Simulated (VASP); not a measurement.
# ScIn2Se2 (P-3m1) in VASP: single point with PBE

Aim: the single point of ScIn2Se2 with PBE.

All numbers are computed with VASP 6.6.1; they aren't measurements. Logs are shortened: lines on timing, memory, paths and dates and some standing lists are left out, and cuts for length are marked.

## Step 1: The cell of the first run

Symmetry: P-3m1, No. 164, trigonal system. The conventional cell has a = 3.852 Å, b = 3.852 Å, c = 10.405 Å, α = 90.00°, β = 90.00°, γ = 120.00°. Within 3.6 Å of Sc (site symmetry -3m) lie 6 Se at 2.72 Å. In (site symmetry 3m) has 3 Se at 3.22 Å and 9 In at 3.44 to 3.85 Å within 4.2 Å. Within 3.6 Å of Se (site symmetry 3m) lie 3 Sc at 2.72 Å and 3 In at 3.22 Å.

## Step 2: Single point, PBE

Input file INCAR:

```
PREC = Accurate ; ENCUT = 500
EDIFF = 1E-6 ; ISMEAR = 0
SIGMA = 0.2 ; LREAL = False
LASPH = True ; NELM = 120
ALGO = Normal ; ISIF = 2
LWAVE = False ; LCHARG = False
GGA = PE ; NBANDS = 32
GGA_COMPAT = False
```

Input file KPOINTS:

```
Automatic mesh
0
Gamma
  5 5 2
```

Input file POSCAR:

```
ScIn2Se2
1.0
    3.8516741907      0.0000000000      0.0000000000
   -1.9258370953      3.3356476962      0.0000000000
    0.0000000000      0.0000000000     10.4050798040
Sc In Se
1 2 2
Direct
    0.0000000000      0.0000000000      0.0000000000
    0.3333333333      0.6666666667      0.6258142305
    0.6666666667      0.3333333333      0.3741857695
    0.6666666667      0.3333333333      0.8497543886
    0.3333333333      0.6666666667      0.1502456114
```

Potentials or basis: VASP PAW PBE potentials, release 64 (Sc_sv, In_d, Se).

Started as:

```sh
cat potpaw_PBE.64/Sc_sv/POTCAR potpaw_PBE.64/In_d/POTCAR potpaw_PBE.64/Se/POTCAR > POTCAR
mpirun -np 1 vasp_std > vasp.out
```

OUTCAR:

```text
PREC = Accurate
   ENCUT = 500
   EDIFF = 1E-6
   ISMEAR = 0
   LREAL = False
   LASPH = True
   NELM = 120
   ISIF = 2
   GGA = PE

 ion  position               nearest neighbor table
   1  0.000  0.000  0.000-   4 2.72   5 2.72   5 2.72   4 2.72   4 2.72   5 2.72
   2  0.333  0.667  0.626-   4 3.22   4 3.22   4 3.22   3 3.44   3 3.44   3 3.44
   3  0.667  0.333  0.374-   5 3.22   5 3.22   5 3.22   2 3.44   2 3.44   2 3.44
   4  0.667  0.333  0.850-   1 2.72   1 2.72   1 2.72   2 3.22   2 3.22   2 3.22
   5  0.333  0.667  0.150-   1 2.72   1 2.72   1 2.72   3 3.22   3 3.22   3 3.22

  LATTYP: Found a hexagonal cell.
 ALAT       =     3.8516741907
 C/A-ratio  =     2.7014433955

  Lattice vectors:

 A1 = (   3.8516741907,   0.0000000000,   0.0000000000)
 A2 = (  -1.9258370953,   3.3356476962,   0.0000000000)
 A3 = (   0.0000000000,   0.0000000000,  10.4050798040)

Analysis of symmetry for initial positions (statically):
=====================================================================
 Subroutine PRICEL returns:
 Original cell was already a primitive cell.

 Routine SETGRP: Setting up the symmetry group for a
 hexagonal supercell.

 Subroutine GETGRP returns: Found 12 space group operations
 (whereof 12 operations were pure point group operations)
 out of a pool of 24 trial point group operations.

The static configuration has the point symmetry D_3d.

Analysis of symmetry for dynamics (positions and initial velocities):
=====================================================================
 Subroutine PRICEL returns:
 Original cell was already a primitive cell.

 Routine SETGRP: Setting up the symmetry group for a
 hexagonal supercell.

 Subroutine GETGRP returns: Found 12 space group operations
 (whereof 12 operations were pure point group operations)
 out of a pool of 24 trial point group operations.

The dynamic configuration has the point symmetry D_3d.

 Subroutine INISYM returns: Found 12 space group operations
 (whereof 12 operations are pure point group operations),
 and found     1 'primitive' translations

----------------------------------------------------------------------------------------

                                     Primitive cell

  volume of cell :     133.6827

  direct lattice vectors                    reciprocal lattice vectors
     3.851674191  0.000000000  0.000000000     0.259627360  0.149895926  0.000000000
    -1.925837095  3.335647696  0.000000000     0.000000000  0.299791852  0.000000000
     0.000000000  0.000000000 10.405079804     0.000000000  0.000000000  0.096106903

  length of vectors
     3.851674191  3.851674191 10.405079804     0.299791852  0.299791852  0.096106903

  position of ions in fractional coordinates (direct lattice)
     0.000000000  0.000000000  0.000000000
     0.333333333  0.666666667  0.625814230
     0.666666667  0.333333333  0.374185770
     0.666666667  0.333333333  0.849754389
     0.333333333  0.666666667  0.150245611

  ion indices of the primitive-cell ions
   primitive index   ion index
                 1           1
                 2           2
                 3           3
                 4           4
                 5           5

----------------------------------------------------------------------------------------

 KPOINTS: Automatic mesh

Automatic generation of k-mesh.
 Grid dimensions read from file:
 generate k-points for:    5    5    2

 Generating k-lattice:

  Cartesian coordinates                     Fractional coordinates (reciprocal lattice)
     0.051925472  0.029979185  0.000000000     0.200000000 -0.000000000  0.000000000
     0.000000000  0.059958370  0.000000000     0.000000000  0.200000000  0.000000000
     0.000000000  0.000000000  0.048053452     0.000000000  0.000000000  0.500000000

  Length of vectors
     0.059958370  0.059958370  0.048053452

  Shift w.r.t. Gamma in fractional coordinates (k-lattice)
     0.000000000  0.000000000  0.000000000

 Subroutine IBZKPT returns following result:
 ===========================================

 Found     10 irreducible k-points:

 Following reciprocal coordinates:
            Coordinates               Weight
  0.000000  0.000000  0.000000      1.000000
  0.200000 -0.000000  0.000000      6.000000
  0.400000 -0.000000  0.000000      6.000000
  0.200000  0.200000  0.000000      6.000000
  0.400000  0.200000  0.000000      6.000000
  0.000000  0.000000  0.500000      1.000000
  0.200000 -0.000000  0.500000      6.000000
  0.400000 -0.000000  0.500000      6.000000
  0.200000  0.200000  0.500000      6.000000
  0.400000  0.200000  0.500000      6.000000
   k-points           NKPTS =     10   k-points in BZ     NKDIM =     10   number of bands    NBANDS=     32
   number of dos      NEDOS =    301   number of ions     NIONS =      5
   total plane-waves  NPLWV =  62720
   dimension x,y,z NGX =    28 NGY =   28 NGZ =   80
   dimension x,y,z NGXF=    56 NGYF=   56 NGZF=  160
   ions per type =               1   2   2
   NGX,Y,Z   is equivalent  to a cutoff of  12.09, 12.09, 12.78 a.u.
   NGXF,Y,Z  is equivalent  to a cutoff of  24.17, 24.17, 25.56 a.u.
 SYSTEM =  unknown system
   PREC   = accura    normal or accurate (medium, high low for compatibility)
   ISTART =      0    job   : 0-new  1-cont  2-samecut
   ICHARG =      2    charge: 1-file 2-atom 10-const
   ISPIN  =      1    spin polarized calculation?
   LNONCOLLINEAR =      F non collinear calculations
   LSORBIT =      F    spin-orbit coupling
   LASPH  =      T    aspherical Exc in radial PAW
   ENCUT  =  500.0 eV  36.75 Ry    6.06 a.u.   7.02  7.02 18.97*2*pi/ulx,y,z
   NELM   =    120;   NELMIN=  2; NELMDL= -5     # of ELM steps
   EDIFF  = 0.1E-05   stopping-criterion for ELM
   LREAL  =      F    real-space projection
   EDIFFG = 0.1E-04   stopping-criterion for IOM
   NSW    =      0    number of steps for IOM
   IBRION =     -1    ionic relax: 0-MD 1-quasi-New 2-CG
   NFREE  =      0    steps in history (QN), initial steepest desc. (CG)
   ISIF   =      2    stress and relaxation
   ISYM   =      2    0-nonsym 1-usesym 2-fastsym
   POTIM  = 0.5000    time-step for ionic-motion
   TEBEG  =    0.0;   TEEND  =   0.0 temperature during run
   PSTRESS=    0.0 pullay stress
   NELECT =      49.0000    total number of electrons
   NUPDOWN=      -1.0000    fix difference up-down
   EMIN   =  10.00;   EMAX   =-10.00  energy-range for DOS
   EFERMI =   0.00;   METHOD = LEGACY
   ISMEAR =     0;   SIGMA  =   0.20  broadening in eV -4-tet -1-fermi 0-gaus
   EFERMI_NEDOS =   21; number of points for ismear=-14 and -15
   IALGO  =     38    algorithm
   IMIX   =      4    mixing-type and parameters
     AMIX     =   0.40;   BMIX     =  1.00
     AMIX_MAG =   1.60;   BMIX_MAG =  1.00
  volume/ion in A,a.u.               =      26.74       180.43
  Fermi-wavevector in a.u.,A,eV,Ry     =   1.171607  2.214015 18.676201  1.372662
  Thomas-Fermi vector in A             =   2.308048
   LORBIT       =      0    0 simple, 1 ext, 2 COOP (PROOUT), +10 PAW based schemes
   GGA     = PE    functional components
   LHFCALC =     F    Hartree Fock is set to
   AEXX    =    0.0000 exact exchange contribution
   IVDW    =     0    specifies the selected vdW correction
   LEPSILON=     F    determine dielectric tensor
   LRPA    =     F    only Hartree local field effects (RPA)
 non-spin polarized calculation
 Gauss-broadening in eV      SIGMA  =   0.20
  energy-cutoff  :      500.00
  volume of cell :      133.68
 maximum number of plane-waves:      3410
 NGX is ok and might be reduce to    28

 number of electron      48.9999997 magnetization

 Free energy of the ion-electron system (eV)
  ---------------------------------------------------
  ext. energy  EPLUGINS =         0.00000000
  ---------------------------------------------------
  free energy    TOTEN  =       -22.73008694 eV

  energy without entropy =      -22.71725265  energy(sigma->0) =      -22.72366980

 E-fermi :   5.1830     XC(G=0):  -9.5144

 val. band max:        4.8286741380   @ k =   0.4000  -0.0000   0.5000
 cond. band min:       5.3702050128   @ k =   0.4000   0.2000   0.0000
 fundamental gap:      0.5415308748
 Fermi energy:         5.1830180722

 k-point     1 :       0.0000    0.0000    0.0000
  band No.  band energies     occupation
      1     -45.2340      2.00000
      2     -23.8804      2.00000
      3     -23.8194      2.00000
      4     -23.8194      2.00000
      5      -9.7916      2.00000
      6      -9.7858      2.00000
[... 24 lines left out ...]
     31       8.9414      0.00000
     32      10.3701      0.00000

 k-point     2 :       0.2000   -0.0000    0.0000
  band No.  band energies     occupation
      1     -45.2322      2.00000
      2     -23.8745      2.00000
      3     -23.8451      2.00000
      4     -23.8251      2.00000
      5      -9.8173      2.00000
      6      -9.7825      2.00000
[... 24 lines left out ...]
     31       8.1931      0.00000
     32       8.8362      0.00000

 k-point     3 :       0.4000   -0.0000    0.0000
  band No.  band energies     occupation
      1     -45.2293      2.00000
      2     -23.8868      2.00000
      3     -23.8645      2.00000
      4     -23.8342      2.00000
      5      -9.8334      2.00000
      6      -9.8133      2.00000
[... 24 lines left out ...]
     31       7.8752      0.00000
     32       8.1126      0.00000

 k-point     4 :       0.2000    0.2000    0.0000
  band No.  band energies     occupation
      1     -45.2298      2.00000
      2     -23.8717      2.00000
      3     -23.8669      2.00000
      4     -23.8392      2.00000
      5      -9.8194      2.00000
      6      -9.8022      2.00000
[... 24 lines left out ...]
     31       8.3159      0.00000
     32       8.3267      0.00000

 k-point     5 :       0.4000    0.2000    0.0000
  band No.  band energies     occupation
      1     -45.2284      2.00000
      2     -23.8843      2.00000
      3     -23.8619      2.00000
      4     -23.8519      2.00000
      5      -9.8232      2.00000
      6      -9.8018      2.00000
[... 24 lines left out ...]
     31       7.1951      0.00000
     32       8.0572      0.00000

 k-point     6 :       0.0000    0.0000    0.5000
  band No.  band energies     occupation
      1     -45.2340      2.00000
      2     -23.8803      2.00000
      3     -23.8194      2.00000
      4     -23.8194      2.00000
      5      -9.7938      2.00000
      6      -9.7858      2.00000
[... 24 lines left out ...]
     31       9.2950      0.00000
     32       9.6358      0.00000

 k-point     7 :       0.2000   -0.0000    0.5000
  band No.  band energies     occupation
      1     -45.2322      2.00000
      2     -23.8745      2.00000
      3     -23.8451      2.00000
      4     -23.8251      2.00000
      5      -9.8189      2.00000
      6      -9.7813      2.00000
[... 24 lines left out ...]
     31       8.7664      0.00000
     32       9.1796      0.00000

 k-point     8 :       0.4000   -0.0000    0.5000
  band No.  band energies     occupation
      1     -45.2293      2.00000
      2     -23.8868      2.00000
      3     -23.8645      2.00000
      4     -23.8342      2.00000
      5      -9.8335      2.00000
      6      -9.8127      2.00000
[... 24 lines left out ...]
     31       7.7413      0.00000
     32       8.6213      0.00000

 k-point     9 :       0.2000    0.2000    0.5000
  band No.  band energies     occupation
      1     -45.2299      2.00000
      2     -23.8717      2.00000
      3     -23.8669      2.00000
      4     -23.8392      2.00000
      5      -9.8204      2.00000
      6      -9.8018      2.00000
[... 24 lines left out ...]
     31       7.5098      0.00000
     32       8.2071      0.00000

 k-point    10 :       0.4000    0.2000    0.5000
  band No.  band energies     occupation
      1     -45.2284      2.00000
      2     -23.8843      2.00000
      3     -23.8619      2.00000
      4     -23.8519      2.00000
      5      -9.8230      2.00000
      6      -9.8018      2.00000
[... 24 lines left out ...]
     31       7.4282      0.00000
     32       8.1253      0.00000

------------------------ aborting loop because EDIFF is reached ----------------------------------------

  FORCE on cell =-STRESS in cart. coord.  units (eV):
  Direction    XX          YY          ZZ          XY          YZ          ZX
  --------------------------------------------------------------------------------------
  -------------------------------------------------------------------------------------
  Total       -0.1458826     -0.1458826      0.2549862     -0.0000000      0.0000000      0.0000000
  in kB       -1.7483928     -1.7483928      3.0559915     -0.0000000      0.0000000      0.0000000
  external PRESSURE =      -0.1469313 kB  Pullay stress =       0.0000000 kB

 VOLUME and BASIS-vectors are now :
 -----------------------------------------------------------------------------
  energy-cutoff  :      500.00
  volume of cell :      133.68
      direct lattice vectors                 reciprocal lattice vectors
     3.851674191  0.000000000  0.000000000     0.259627360  0.149895926  0.000000000
    -1.925837095  3.335647696  0.000000000     0.000000000  0.299791852  0.000000000
     0.000000000  0.000000000 10.405079804     0.000000000  0.000000000  0.096106903

 POSITION                                       TOTAL-FORCE (eV/Angst)
 -----------------------------------------------------------------------------------
      0.00000      0.00000      0.00000        -0.000000      0.000000      0.000000
     -0.00000      2.22377      6.51165        -0.000000     -0.000000      0.032101
      1.92584      1.11188      3.89343        -0.000000      0.000000     -0.032101
      1.92584      1.11188      8.84176        -0.000000      0.000000     -0.007502
     -0.00000      2.22377      1.56332         0.000000     -0.000000      0.007502
 -----------------------------------------------------------------------------------
    total drift:                                0.000000     -0.000000     -0.000000

  FREE ENERGIE OF THE ION-ELECTRON SYSTEM (eV)
  ---------------------------------------------------
  free  energy   TOTEN  =       -22.7300869419 eV

  energy  without entropy=      -22.7172526518  energy(sigma->0) =      -22.72366980
```

Run time: 47 s. Hardware: 1 thread of Intel Xeon 8481C, shared host; peak memory 0.25 GiB.

What came out:

```
Free energy            : -22.7301 eV
Pressure               : 0.0 GPa
Largest force          : 0.032 eV/Å
Band gap on the k mesh : zero (an odd number of electrons rules out a gap without spin polarisation)
```

Forces on the atoms (eV/Å):
```
Sc   0.000  0.000  0.000
In   0.000  0.000  0.032
In   0.000  0.000 -0.032
Se   0.000  0.000 -0.008
Se   0.000  0.000  0.008
```

Stress tensor (GPa, compression positive):
```
-0.17  0.00  0.00
 0.00 -0.17  0.00
 0.00  0.00  0.31
```

Caveat: the k points lie up to 0.38 Å⁻¹ apart, too coarse for converged energies and pressures of a metal; spin-orbit coupling is left out, which moves the levels of the heavy elements.

The gap in the log of VASP goes by the Fermi energy; the results here count the filled bands.